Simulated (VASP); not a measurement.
Runs of VASP 6.6.1 on CoSi2 (fluorite type). The structure is that of space group Fm-3m (No. 225), or close to it. The cells are those of the table. 

| task | cell | gap on the mesh (eV) | pressure (GPa) |
| --- | --- | --- | --- |
| single point | a = 3.654 Å, angles 60.0°, 3 atoms | none | 14.8 |
| single point | a = 3.730 Å, angles 60.0°, 3 atoms | none | 0.2 |
| relaxation of cell and atoms | relaxed from a = 3.743 Å, angles 60.0°, 3 atoms | none | 0.0 |
| single point | a = 3.462 Å, angles 60.0°, 3 atoms | none | (a) |

Alike in all rows: level LDA; potentials or basis VASP PAW LDA potentials, release 64 (Co, Si); no spin polarisation; k mesh 10 × 10 × 10; cutoff (eV) 600; smearing fermi-dirac 0.1 eV.

Problem. Fill in the values left out.

Solution. (a) 74.7.

Caveats: an odd number of electrons without spin polarisation forces a metal; a magnetic or distorted state may lie lower; the cell stands under pressure (at least some runs).

A gap of «none» marks levels without a gap at the run's occupations.

Wall times with 3 atoms in the input: LDA single point (3 runs), 13 to 34 s each; LDA cell relaxation, 64 s. They ran on one MPI rank of Intel Xeon 8481C. Launch command: `mpirun -np 1 vasp_std > vasp.out`. Each time covers all that its run computed. The hosts were shared, so the times are rough.
